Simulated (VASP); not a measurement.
# GaSb (R3m) in VASP: a series of runs, part 2 of 2

VASP 6.6.1. The steps go on from the part before.

### 4 Single point, PBE (strained cell)

The input, INCAR:

```
SYSTEM = GaSb
PREC = Accurate
ENCUT = 500
EDIFF = 1E-6
ISMEAR = 0
SIGMA = 0.1
LREAL = .FALSE.
LASPH = .TRUE.
NELM = 120
ALGO = Normal
ISIF = 2
LWAVE = .FALSE.
LCHARG = .TRUE.
GGA = PE
LELF = .TRUE.
LVHAR = .TRUE.
NBANDS = 16
GGA_COMPAT = .FALSE.
```

The input, KPOINTS:

```
regular mesh
0
G
  12 12 12
  0 0 0
```

The input, POSCAR:

```
GaSb
1.0
   -0.0295649017      3.1082830615      3.1082830615
    3.1082830615     -0.0295649017      3.1082830615
    3.1082830615      3.1082830615     -0.0295649017
Ga Sb
1 1
Direct
   -0.0006433840     -0.0006433840     -0.0006433840
    0.2506433840      0.2506433840      0.2506433840
```

Potentials or basis: VASP PAW PBE potentials, release 64 (Ga_d, Sb).

Launch:

```bash
$ cat potpaw_PBE.64/Ga_d/POTCAR potpaw_PBE.64/Sb/POTCAR > POTCAR
$ mpirun -np 1 vasp_std > vasp.out
```

OUTCAR:

```text
SYSTEM = GaSb
   PREC = Accurate
   ENCUT = 500
   EDIFF = 1E-6
   ISMEAR = 0
   LREAL = .FALSE.
   LASPH = .TRUE.
   NELM = 120
   ISIF = 2
   GGA = PE

 ion  position               nearest neighbor table
   1  0.999  0.999  0.999-   2 2.69   2 2.71   2 2.71   2 2.71
   2  0.251  0.251  0.251-   1 2.69   1 2.71   1 2.71   1 2.71

  LATTYP: Found a trigonal (rhomboedric) cell.
 ALAT       =     4.3958754832
 COS(alpha) =     0.4904661630

  Lattice vectors:

 A1 = (  -0.0295649017,   3.1082830615,   3.1082830615)
 A2 = (   3.1082830615,  -0.0295649017,   3.1082830615)
 A3 = (   3.1082830615,   3.1082830615,  -0.0295649017)

Analysis of symmetry for initial positions (statically):
=====================================================================
 Subroutine PRICEL returns:
 Original cell was already a primitive cell.

 Routine SETGRP: Setting up the symmetry group for a
 trigonal (rhombohedral) supercell.

 Subroutine GETGRP returns: Found  6 space group operations
 (whereof  6 operations were pure point group operations)
 out of a pool of 12 trial point group operations.

The static configuration has the point symmetry C_3v.

Analysis of symmetry for dynamics (positions and initial velocities):
=====================================================================
 Subroutine PRICEL returns:
 Original cell was already a primitive cell.

 Routine SETGRP: Setting up the symmetry group for a
 trigonal (rhombohedral) supercell.

 Subroutine GETGRP returns: Found  6 space group operations
 (whereof  6 operations were pure point group operations)
 out of a pool of 12 trial point group operations.

The dynamic configuration has the point symmetry C_3v.

 Subroutine INISYM returns: Found  6 space group operations
 (whereof  6 operations are pure point group operations),
 and found     1 'primitive' translations

[... 113 lines left out ...]
     AMIX     =   0.40;   BMIX     =  1.00
     AMIX_MAG =   1.60;   BMIX_MAG =  1.00
  volume/ion in A,a.u.               =      30.46       205.55
  Fermi-wavevector in a.u.,A,eV,Ry     =   1.090396  2.060550 16.176836  1.188964
  Thomas-Fermi vector in A             =   2.226620
   LORBIT       =      0    0 simple, 1 ext, 2 COOP (PROOUT), +10 PAW based schemes
   GGA     = PE    functional components
   LHFCALC =     F    Hartree Fock is set to
   AEXX    =    0.0000 exact exchange contribution
   IVDW    =     0    specifies the selected vdW correction
   LEPSILON=     F    determine dielectric tensor
   LRPA    =     F    only Hartree local field effects (RPA)
 non-spin polarized calculation
 Gauss-broadening in eV      SIGMA  =   0.10
  energy-cutoff  :      500.00
  volume of cell :       60.92
 maximum number of plane-waves:      1566
   NGX = 17   NGY = 17   NGZ = 17

 number of electron      18.0000013 magnetization

 Free energy of the ion-electron system (eV)
  ---------------------------------------------------
  ext. energy  EPLUGINS =         0.00000000
  ---------------------------------------------------
  free energy    TOTEN  =        -7.36960184 eV

  energy without entropy =       -7.36944878  energy(sigma->0) =       -7.36952531

 E-fermi :   4.3172     XC(G=0):  -8.8211

 val. band max:        4.2242996815   @ k =   0.0000   0.0000   0.0000
 cond. band min:       4.3210176385   @ k =   0.0000   0.0000   0.0000
 fundamental gap:      0.0967179570
 Fermi energy:         4.3171638939

 k-point     1 :       0.0000    0.0000    0.0000
  band No.  band energies     occupation
      1     -10.6673      2.00000
      2     -10.6673      2.00000
      3     -10.6673      2.00000
      4     -10.6265      2.00000
      5     -10.6265      2.00000
      6      -6.8064      2.00000
[... 433 lines left out ...]
      3     -10.6563      2.00000
      4     -10.6279      2.00000
      5     -10.6262      2.00000
      6      -5.1777      2.00000
[... 8 lines left out ...]
     15      12.8472      0.00000
     16      13.2356      0.00000

 [... further k-points ...]

------------------------ aborting loop because EDIFF is reached ----------------------------------------

  FORCE on cell =-STRESS in cart. coord.  units (eV):
  Direction    XX          YY          ZZ          XY          YZ          ZX
  --------------------------------------------------------------------------------------
  -------------------------------------------------------------------------------------
  Total       -0.2294388     -0.2294388     -0.2294388      0.1266891      0.1266891      0.1266891
  in kB       -6.0343904     -6.0343904     -6.0343904      3.3320055      3.3320055      3.3320055
  external PRESSURE =      -6.0343904 kB  Pullay stress =       0.0000000 kB

 VOLUME and BASIS-vectors are now :
 -----------------------------------------------------------------------------
  energy-cutoff  :      500.00
  volume of cell :       60.92
      direct lattice vectors                 reciprocal lattice vectors
    -0.029564902  3.108283061  3.108283061    -0.158583440  0.160106315  0.160106315
     3.108283061 -0.029564902  3.108283061     0.160106315 -0.158583440  0.160106315
     3.108283061  3.108283061 -0.029564902     0.160106315  0.160106315 -0.158583440

 POSITION                                       TOTAL-FORCE (eV/Angst)
 -----------------------------------------------------------------------------------
      6.18302      6.18302      6.18302        -0.000169     -0.000169     -0.000169
      1.55073      1.55073      1.55073         0.000169      0.000169      0.000169
 -----------------------------------------------------------------------------------
    total drift:                                0.000256      0.000256      0.000256

  FREE ENERGIE OF THE ION-ELECTRON SYSTEM (eV)
  ---------------------------------------------------
  free  energy   TOTEN  =        -7.3696018414 eV

  energy  without entropy=       -7.3694487831  energy(sigma->0) =       -7.36952531
```

Run time: 2.4 min. Hardware: 1 thread of Intel Xeon 8259CL, shared host; peak memory 0.32 GiB.

Results:

- Free energy: -7.3696 eV
- Pressure: -0.6 GPa
- Band gap on the k mesh: 0.10 eV

Caveat: the cell differs from its parent crystal (strained cell); semilocal functionals underestimate gaps, and a narrow one can read as zero; spin-orbit coupling is left out, which moves the levels of the heavy elements. A k mesh can miss the band edges.

### 5 Single point, PBE

The input, INCAR:

```
SYSTEM = GaSb
PREC = Accurate
ENCUT = 500
EDIFF = 1E-6
ISMEAR = 0
SIGMA = 0.01
LREAL = .FALSE.
LASPH = .TRUE.
NELM = 120
ALGO = Normal
ISIF = 2
LWAVE = .FALSE.
LCHARG = .FALSE.
GGA = PE
NBANDS = 16
GGA_COMPAT = .FALSE.
```

KPOINTS is that of step 4.

POSCAR is that of step 4.

Launch:

```bash
$ cat potpaw_PBE.64/Ga_d/POTCAR potpaw_PBE.64/Sb/POTCAR > POTCAR
$ mpirun -np 1 vasp_std > vasp.out
```

It took 2.4 min on 1 thread of Intel Xeon 8259CL, shared host; peak memory 0.31 GiB.

Results (log left out):

```
Free energy            : -7.3695 eV
Pressure               : -0.6 GPa
Band gap on the k mesh : 0.10 eV
```

Stress tensor (GPa, compression positive):
```
-0.60  0.33  0.33
 0.33 -0.60  0.33
 0.33  0.33 -0.60
```

Levels at points of the mesh, in eV from the valence-band top:
```csv
k point,band 7,band 8,band 9,band 10,band 11,band 12
"(0.00, 0.00, 0.00)",-0.37,0.00,0.00,0.10,2.79,2.79
"(0.50, 0.00, 0.00)",-6.05,-1.03,-0.98,0.35,3.77,3.82
"(0.50, 0.50, 0.00)",-6.51,-2.38,-2.29,0.99,1.41,8.27
"(0.50, 0.50, 0.50)",-6.03,-1.09,-1.09,0.19,3.73,3.73
```

Caveat: semilocal functionals underestimate gaps, and a narrow one can read as zero; spin-orbit coupling is left out, which moves the levels of the heavy elements. A k mesh can miss the band edges.

### 6 Summary

| cell | smearing | gap on the mesh (eV) | pressure (GPa) |
| --- | --- | --- | --- |
| a = 4.391 Å, angles 60.7°, 2 atoms, atomic positions A | gaussian 0.1 eV | 0.11 | -0.5 |
| a = 4.394 Å, angles 60.7°, 2 atoms, atomic positions B | gaussian 0.1 eV | 0.10 | -0.6 |
| a = 4.396 Å, angles 60.6°, 2 atoms, atomic positions C | gaussian 0.1 eV | 0.10 | -0.6 |
| a = 4.396 Å, angles 60.6°, 2 atoms, atomic positions C | gaussian 0.01 eV | 0.10 | -0.6 |

Alike in all rows: task single point; level PBE; potentials or basis VASP PAW PBE potentials, release 64 (Ga_d, Sb); no spin polarisation; k mesh 12 × 12 × 12; cutoff (eV) 500.

Caveats: semilocal functionals underestimate gaps, and a narrow one can read as zero; spin-orbit coupling is left out, which moves the levels of the heavy elements.

Total energies depend on the potentials used, so only differences within one code and one set of settings carry meaning.
